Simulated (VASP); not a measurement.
Wanted: the native input for a VASP 6.6.1 run.

| Item | Value |
| --- | --- |
| Task | single point |
| Functional | LDA |
| Potentials or basis | VASP PAW LDA potentials, release 64 (Zn, Ag) |
| Cutoff | 520 eV |
| k mesh | 12 × 12 × 12 |
| Occupations | fermi-dirac, width 0.03 eV |
| Spin | no spin polarisation |
| Dipole correction | no |
| Further INCAR settings | ALGO = Normal; EDIFF = 1e-07; NBANDS = 18 |

The structure of ZnAg lies in POSCAR:

```
ZnAg
1.0
    3.1560000000      0.0000000000      0.0000000000
    0.0000000000      3.1560000000      0.0000000000
    0.0000000000      0.0000000000      3.2191200000
Zn Ag
1 1
Direct
    0.5000000000      0.5000000000      0.5000000000
    0.0000000000      0.0000000000      0.0000000000
```

This cell differs from its parent crystal: zz strain of +2 %.

These files were run (other wordings do the same):

INCAR

```
SYSTEM = ZnAg
ALGO = Normal ; EDIFF = 1E-7
ENCUT = 520 ; ISIF = 2
ISMEAR = -1 ; LASPH = .True.
LCHARG = .False. ; LREAL = .False.
LWAVE = .False. ; NBANDS = 18
NELM = 60 ; PREC = Accurate
SIGMA = 0.03
```

KPOINTS

```
k-points
0
Gamma
  12 12 12
  0 0 0
```

Potentials or basis: VASP PAW LDA potentials, release 64 (Zn, Ag).

Run with:

```sh
$ cat potpaw_LDA.64/Zn/POTCAR potpaw_LDA.64/Ag/POTCAR > POTCAR
$ mpirun -np 1 vasp_std > vasp.out
```

Results of the run:

- Pressure: -9.2 GPa
- Band gap on the k mesh: zero (an odd number of electrons rules out a gap without spin polarisation)

Caveat: the cell differs from its parent crystal (zz strain of +2 %); the cell stands under tension.

Run time: 50 s on 1 thread of Intel(R) Xeon(R) Platinum 8259CL CPU @ 2.50GHz (Skylake/Cascade Lake) (shared host), peak memory 0.22 GiB.
